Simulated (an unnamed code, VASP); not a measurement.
One calculation of Na7N3, two programs

```
CELL_PARAMETERS angstrom
3.58364 2.06902 9.19049
-3.58364 2.06902 9.19049
0.00000 -4.13804 9.19049
ATOMIC_POSITIONS crystal
Na 0.50000 0.50000 0.50000
Na 0.22558 0.22558 0.65322
Na 0.65322 0.22558 0.22558
Na 0.22558 0.65322 0.22558
Na 0.77442 0.34678 0.77442
Na 0.34678 0.77442 0.77442
Na 0.77442 0.77442 0.34678
N 0.41606 0.41606 0.41606
N 0.58394 0.58394 0.58394
N 0.00000 0.00000 0.00000
```

Alike in both runs: task single point; functional PBE; k mesh 3 × 3 × 3; occupations gaussian, width 0.1 eV; collinear spin.

|  | VASP | unnamed code |
| --- | --- | --- |
| version | VASP 6.6.1 | unnamed code |
| potentials or method | VASP PAW PBE potentials, release 64 (Na_pv, N) | scalar-relativistic, plane waves, PAW |
| plane-wave cutoff (eV) | 520 | 420 |
| valence electrons in the cell | 64 | 78 |

|  | VASP | unnamed code | unnamed code less VASP |
| --- | --- | --- | --- |
| gap on the k mesh at the Fermi level (eV) | none | none | - |
| pressure (GPa) | 0.4 | 0.4 | -0.05 |
| traceless stress, the component that is largest in VASP (GPa) | -0.32 | -0.34 | -0.015 |
| rms of the force components (eV/Å) | 0.483 | 0.476 | -0.0066 |
| net moment per atom (μB) | 0.21 | 0.21 | 0.000 |
| size of the moment on the site where the two differ most (μB) | 0.46 | 0.63 | +0.166 |

Site moments also hang on the region over which each program counts them. Atom by atom the forces differ by 0.013 eV/Å (rms over components). A gap of «none» marks a metal or a gap that the smearing closes. VASP's potentials hold 64 valence electrons a cell and the unnamed code's 78, so a difference there can come from the potentials and not from the codes.

How long it took:

|  | VASP | unnamed code |
| --- | --- | --- |
| wall time | not given | 17 s |
| run on | 1 core | 4 threads |
| processor | Intel Xeon Platinum 8259CL (Skylake/Cascade Lake) | Intel Xeon at 2.7 GHz |
| launch command | `mpirun -np 1 vasp_std > vasp.out` | `dft run input.yaml --threads 4 --pin off --max-ram 8192MiB --backend cpu --events-out ev --progress --plain --runs-dir out` |

Each time is that of a single run on a host shared with other jobs, which can slow it. A time includes anything else that the run computed. The unnamed code was a development build.
